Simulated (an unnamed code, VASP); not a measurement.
# One calculation of NaF, two programs

File INCAR:

```
SYSTEM = NaF
PREC = Accurate
ENCUT = 600
EDIFF = 1E-7
ISMEAR = -1
SIGMA = 0.08
LREAL = .FALSE.
LASPH = .TRUE.
NELM = 120
ALGO = Normal
ISIF = 3
LWAVE = .FALSE.
LCHARG = .FALSE.
IBRION = 2
NSW = 100
EDIFFG = -0.002
GGA_COMPAT = .FALSE.
NELMIN = 4
```

File KPOINTS:

```
Automatic mesh
0
G
  16 16 16
  0 0 0
```

The input POSCAR:

```
NaF
1.0
    0.0000000000      2.3200000000      2.3200000000
    2.3200000000      0.0000000000      2.3200000000
    2.3200000000      2.3200000000      0.0000000000
Na F
1 1
Direct
    0.0000000000      0.0000000000      0.0000000000
    0.5000000000      0.5000000000      0.5000000000
```

Input for the unnamed code:

```yaml
crystal:
  lattice:
    - [0.0, 2.32, 2.32]
    - [2.32, 0.0, 2.32]
    - [2.32, 2.32, 0.0]
  atoms:
    - { symbol: Na, position: [0.0, 0.0, 0.0] }
    - { symbol: F, position: [0.5, 0.5, 0.5] }
kpoints:
  mp_grid: { grid: [16, 16, 16] }
scf:
  occupations: { method: fermi_dirac, width: 0.08 }
hamiltonian:
  xc: lda
  pseudopotentials: { kind: paw }
relax:
  f_tol: 0.002
  max_steps: 80
  cell: {}
output:
  forces: true
  stress: true
  write_density: true
  write_potential: true
  elf: true
  volumetric_format: npy
```

Alike in both runs: task relaxation of cell and atoms; functional LDA; k mesh 16 × 16 × 16; occupations fermi-dirac, width 0.08 eV; no spin polarisation.

```csv
,VASP,unnamed code
version,VASP 6.6.1,unnamed code
potentials or method,"VASP PAW LDA potentials, release 64 (Na_pv, F)","PAW with the unnamed code's default frozen-core files, scalar-relativistic"
plane-wave cutoff (eV),600,420
valence electrons in the cell,14,16
```

|  | VASP | unnamed code | unnamed code less VASP |
| --- | --- | --- | --- |
| gap on the k mesh at the Fermi level, each at its own relaxed structure (eV) | 6.46 | 6.46 | -0.008 |
| relaxed volume (Å³/atom) | 11.37 | 11.42 | +0.052 |
| relaxed length of the cell vector where the two differ most in proportion (Å) | 3.180 | 3.184 | +0.0048 |

LDA's correlation is that of Perdew and Zunger in VASP and of Perdew and Wang (1992) in the unnamed code. VASP's potentials hold 14 valence electrons a cell and the unnamed code's 16, so a difference there can come from the potentials and not from the codes.

Time and hardware:

|  | unnamed code | VASP |
| --- | --- | --- |
| wall time | 15 s | not given |
| run on | 1 thread | 1 core |
| processor | Arm Neoverse V1 | Intel Xeon 8259CL |
| launch command | `dft run input.yaml --threads 1 --pin off --max-ram 2560MiB --backend cpu --events-out ev --progress --plain --runs-dir out` | `mpirun -np 1 vasp_std > vasp.out` |

Each run was timed once on a shared host, so it is rough. The unnamed code's time covers its whole relaxation, of 7 steps. The unnamed code was a development build. These times show the scale of the cost.
